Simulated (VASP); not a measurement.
# WS2 in VASP: further runs, part 2 of 2

VASP 6.6.1. Earlier steps stand in the parts before.

**3. Single point, PBE+D3(BJ)**

Contents of INCAR:

```
SYSTEM = WS2
PREC = Accurate ; ENCUT = 400
EDIFF = 1E-6 ; ISMEAR = 0
SIGMA = 0.1 ; LREAL = .False.
LASPH = .True. ; NELM = 120
ALGO = Normal ; ISIF = 2
LWAVE = .False. ; LCHARG = .True.
LDIPOL = .True. ; IDIPOL = 3
DIPOL = 0.5 0.5 0.389 ; GGA = PE
IVDW = 12 ; LELF = .True.
LVHAR = .True. ; LVACPOTAV = .True.
NBANDS = 35 ; GGA_COMPAT = .False.
NELMDL = -8
```

Contents of KPOINTS:

```
regular mesh
0
Gamma
  12 12 1
  0 0 0
```

Contents of POSCAR:

```
WS2
1.0
    3.1686761383      0.0000000000      0.0000000000
   -1.5843380691      2.7441540321      0.0000000000
    0.0000000000      0.0000000000     23.8714679901
W S
2 4
Direct
    0.0000000000      0.0000000000      0.2552363768
    1.0000000000      1.0000000000      0.5231601591
    0.3333333333      0.6666666667      0.3219631905
    0.6666666667      0.3333333333      0.1885095630
    0.6666666667      0.3333333333      0.5898869728
    0.3333333333      0.6666666667      0.4564333454
```

Potentials or basis: VASP PAW PBE potentials, release 64 (W_sv, S).

Started as:

```console
$ cat potpaw_PBE.64/W_sv/POTCAR potpaw_PBE.64/S/POTCAR > POTCAR
$ mpirun -np 1 vasp_std > vasp.out
```

OUTCAR:

```text
SYSTEM = WS2
   PREC = Accurate
   ENCUT = 400
   EDIFF = 1E-6
   ISMEAR = 0
   LREAL = .False.
   LASPH = .True.
   NELM = 120
   ISIF = 2
   GGA = PE
   IVDW = 12
   NELMDL = -8
 IVDW          = 12

 ion  position               nearest neighbor table
   1  0.000  0.000  0.255-   3 2.43   3 2.43   3 2.43   4 2.43   4 2.43   4 2.43
   2  0.000  0.000  0.523-   5 2.43   6 2.43   6 2.43   5 2.43   5 2.43   6 2.43
   3  0.333  0.667  0.322-   1 2.43   1 2.43   1 2.43
   4  0.667  0.333  0.189-   1 2.43   1 2.43   1 2.43
   5  0.667  0.333  0.590-   2 2.43   2 2.43   2 2.43
   6  0.333  0.667  0.456-   2 2.43   2 2.43   2 2.43

  LATTYP: Found a hexagonal cell.
 ALAT       =     3.1686761383
 C/A-ratio  =     7.5335777303

  Lattice vectors:

 A1 = (   3.1686761383,   0.0000000000,   0.0000000000)
 A2 = (  -1.5843380691,   2.7441540321,   0.0000000000)
 A3 = (   0.0000000000,   0.0000000000,  23.8714679901)

Analysis of symmetry for initial positions (statically):
=====================================================================
 Subroutine PRICEL returns:
 Original cell was already a primitive cell.

 Routine SETGRP: Setting up the symmetry group for a
 hexagonal supercell.

 Subroutine GETGRP returns: Found 12 space group operations
 (whereof  6 operations were pure point group operations)
 out of a pool of 24 trial point group operations.

The static configuration has the point symmetry C_3v.
 The point group associated with its full space group is D_3h.

Analysis of symmetry for dynamics (positions and initial velocities):
=====================================================================
 Subroutine PRICEL returns:
 Original cell was already a primitive cell.

 Routine SETGRP: Setting up the symmetry group for a
 hexagonal supercell.

 Subroutine GETGRP returns: Found 12 space group operations
 (whereof  6 operations were pure point group operations)
 out of a pool of 24 trial point group operations.

The dynamic configuration has the point symmetry C_3v.
[... 129 lines left out ...]
   AEXX    =    0.0000 exact exchange contribution
   IVDW    =    12    specifies the selected vdW correction
   LEPSILON=     F    determine dielectric tensor
   LRPA    =     F    only Hartree local field effects (RPA)
 non-spin polarized calculation
 Gauss-broadening in eV      SIGMA  =   0.10
  energy-cutoff  :      400.00
  volume of cell :      207.57
 maximum number of plane-waves:      3797
 NGX is ok and might be reduce to    24
   NGX = 11   NGY = 11   NGZ = 77

 dipolmoment           0.000000      0.000000      0.000052 electrons x Angstroem

 number of electron      51.9999998 magnetization

 dipolmoment           0.000000      0.000000     -0.000005 electrons x Angstroem

 Free energy of the ion-electron system (eV)
  ---------------------------------------------------
  ext. energy  EPLUGINS =         0.00000000
  ---------------------------------------------------
  free energy    TOTEN  =       -45.47033467 eV

  energy without entropy =      -45.45825297  energy(sigma->0) =      -45.46429382

 E-fermi :   1.6115     XC(G=0):  -6.1210

 val. band max:        1.5257846518   @ k =   0.0833   0.0000   0.0000
 cond. band min:       1.6115852694   @ k =   0.2500   0.2500   0.0000
 fundamental gap:      0.0858006176
 Fermi energy:         1.6115198206

 k-point     1 :       0.0000    0.0000    0.0000
  band No.  band energies     occupation
      1     -73.3510      2.00000
      2     -73.3509      2.00000
      3     -37.5043      2.00000
      4     -37.5043      2.00000
      5     -37.4713      2.00000
      6     -37.4713      2.00000
[... 711 lines left out ...]
     34       5.5777      0.00000
     35       6.7574      0.00000

------------------------ aborting loop because EDIFF is reached ----------------------------------------

 Edisp (eV)   -2.13780

 E8    (eV) :    -0.9288

  FORCE on cell =-STRESS in cart. coord.  units (eV):
  Direction    XX          YY          ZZ          XY          YZ          ZX
  --------------------------------------------------------------------------------------
  -------------------------------------------------------------------------------------
  Total      -0.32318    -0.32318     0.16683    -0.00000     0.00000    -0.00000
  in kB      -2.49456    -2.49456     1.28772    -0.00000     0.00000    -0.00000
  external pressure =       -1.23 kB  Pullay stress =        0.00 kB

 VOLUME and BASIS-vectors are now :
 -----------------------------------------------------------------------------
  energy-cutoff  :      400.00
  volume of cell :      207.57
      direct lattice vectors                 reciprocal lattice vectors
     3.168676138  0.000000000  0.000000000     0.315589210  0.182205515  0.000000000
    -1.584338069  2.744154032  0.000000000     0.000000000  0.364411031  0.000000000
     0.000000000  0.000000000 23.871467990     0.000000000  0.000000000  0.041891014

 POSITION                                       TOTAL-FORCE (eV/Angst)
 -----------------------------------------------------------------------------------
      0.00000      0.00000      6.09287        -0.000000     -0.000000      0.044175
      0.00000      0.00000     12.48860        -0.000000     -0.000000     -0.044175
     -0.00000      1.82944      7.68573        -0.000000      0.000000     -0.128661
      1.58434      0.91472      4.50000         0.000000     -0.000000     -0.011657
      1.58434      0.91472     14.08147         0.000000     -0.000000      0.011657
     -0.00000      1.82944     10.89573         0.000000      0.000000      0.128661
 -----------------------------------------------------------------------------------
    total drift:                                0.000000     -0.000000     -0.000255

  FREE ENERGIE OF THE ION-ELECTRON SYSTEM (eV)
  ---------------------------------------------------
  free  energy   TOTEN  =       -47.6081304906 eV

  energy  without entropy=      -47.5960487903  energy(sigma->0) =      -47.60208964

 vacuum level on the upper side and lower side of the slab         6.463         6.463
```

It took 5.5 min on 1 thread of Intel Xeon 8481C, shared host; peak memory 0.33 GiB.

Results:

```
Free energy                : -47.6081 eV
Largest force              : 0.129 eV/Å
Band gap on the k mesh     : zero (bands 26 and 27 overlap by 0.96 eV)
Dispersion energy per atom : -0.356 eV
```

Forces on the atoms (eV/Å):
```
W    0.000  0.000  0.044
W    0.000  0.000 -0.044
S    0.000  0.000 -0.129
S    0.000  0.000 -0.012
S    0.000  0.000  0.012
S    0.000  0.000  0.129
```

Levels at points of the mesh, in eV from the Fermi level:
| k point | band 23 | band 24 | band 25 | band 26 | band 27 | band 28 | band 29 | band 30 |
| --- | --- | --- | --- | --- | --- | --- | --- | --- |
| (0.00, 0.00, 0.00) | -0.76 | -0.76 | -0.76 | -0.58 | -0.48 | -0.48 | -0.41 | -0.41 |
| (0.50, 0.00, 0.00) | -2.43 | -2.08 | -1.93 | -1.85 | 1.79 | 1.79 | 2.28 | 2.47 |

Caveat: spin-orbit coupling is left out, which moves the levels of the heavy elements.

The gap in the log of VASP goes by the Fermi energy; the results here count the filled bands.